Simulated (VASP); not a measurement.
Si2P, 12 atoms in the cell. It takes space group Pa-3 (No. 205, cubic). The conventional cell has a = 5.858 Å, b = 5.858 Å, c = 5.858 Å, α = 90.00°, β = 90.00°, γ = 90.00°. Within 3.4 Å of Si (site symmetry 3) lie 7 Si at 2.43 to 3.30 Å and 3 P at 2.44 Å. P (site symmetry -3) has 6 Si at 2.44 Å within 3.2 Å. 

```yaml
Program: VASP 6.6.1
Task: single point
Functional: PBE
Potentials_or_basis: VASP PAW PBE potentials, release 64 (Si, P)
Cutoff: 500 eV
k_mesh: 3 × 3 × 3
Occupations: gaussian, width 0.2 eV
Spin: no spin polarisation
Dipole_correction: no
Further_INCAR_settings: ALGO = Normal; EDIFF = 1e-06; NBANDS = 38
```

Potentials or basis: VASP PAW PBE potentials, release 64 (Si, P).

Run with:

```console
$ cat potpaw_PBE.64/Si/POTCAR potpaw_PBE.64/P/POTCAR > POTCAR
$ mpirun -np 1 vasp_std > vasp.out
```

Hardware: 1 thread of Intel Xeon 8481C, with other jobs on the host.

**Question.** How long does it take, and how much memory?

**Answer.** Run time: 22 s on 1 thread of Intel Xeon 8481C (shared host), peak memory 0.31 GiB. Counts: scf iterations 12, k points 4.
